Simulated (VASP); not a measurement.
Here is a VASP 6.6.1 calculation.

File POSCAR:

```
HfO2
1.0
    3.6043197989      0.0000000000      0.0000000000
    0.0000000000      3.6043197989      0.0000000000
    0.0000000000      0.0000000000      5.2636256604
Hf O
2 4
Direct
    0.5000000000      0.5000000000      0.5000000000
    0.0000000000      0.0000000000      0.0000000000
    0.0000000000      0.5000000000      0.6932842076
    0.5000000000      0.0000000000      0.8067157924
    0.5000000000      0.0000000000      0.3067157924
    0.0000000000      0.5000000000      0.1932842076
```

INCAR.step1

```
  PREC = Accurate
  ENCUT = 600
  ISMEAR = -1
  SIGMA = 0.02
  LREAL = F
  LASPH = T
  NELM = 80
  GGA = PE
  ALGO = Normal
  EDIFF = 1E-4
  LWAVE = T
  LCHARG = F
```

The input INCAR.step2:

```
  PREC = Accurate
  ENCUT = 600
  EDIFF = 1E-6
  ISMEAR = -1
  SIGMA = 0.02
  LREAL = F
  LASPH = T
  NELM = 80
  ALGO = Normal
  ISIF = 3
  LWAVE = F
  LCHARG = F
  METAGGA = R2SCAN
  LMIXTAU = T
  IBRION = 2
  NSW = 80
  EDIFFG = -0.005
  ISTART = 1
```

Contents of KPOINTS:

```
Automatic mesh
0
Gamma
  6 6 4
```

Potentials or basis: VASP PAW PBE potentials, release 64 (Hf_pv, O).

Command:

```sh
$ cat potpaw_PBE.64/Hf_pv/POTCAR potpaw_PBE.64/O/POTCAR > POTCAR
$ cp INCAR.step1 INCAR
$ mpirun -np 1 vasp_std > vasp.out
$ cp INCAR.step2 INCAR
$ mpirun -np 1 vasp_std > vasp.out
```

**Question.** What does it give for the relaxed cell?

**Answer.** a = 3.559 Å, b = 3.559 Å, c = 5.169 Å, α = 90.00°, β = 90.00°, γ = 90.00°.

**Question.** Predict the relaxed volume.

**Answer.** 10.91 Å³/atom.

**Question.** What does it give for the band gap on the k mesh?

**Answer.** 5.29 eV (least direct gap 5.37 eV).

Final structure:
```
Hf O
1.0
     3.55949    0.00000    0.00000
     0.00000    3.55949    0.00000
     0.00000    0.00000    5.16857
Hf O
2 4
Cartesian
  1.7797 1.7797 2.5843
  0.0000 0.0000 0.0000
  0.0000 1.7797 3.6041
  1.7797 0.0000 4.1487
  1.7797 3.5595 1.5644
  0.0000 1.7797 1.0198
```

Caveat: the PAW data sets were made with another functional, which shifts forces and pressure a little; spin-orbit coupling is left out, which moves the levels of the heavy elements. A k mesh can miss the band edges.

The r2SCAN cell relaxation behind this (6 atoms in its input) took 42 min of wall time on one MPI rank of AMD EPYC 7R43 (Zen 3). The host was shared, so the time is rough.
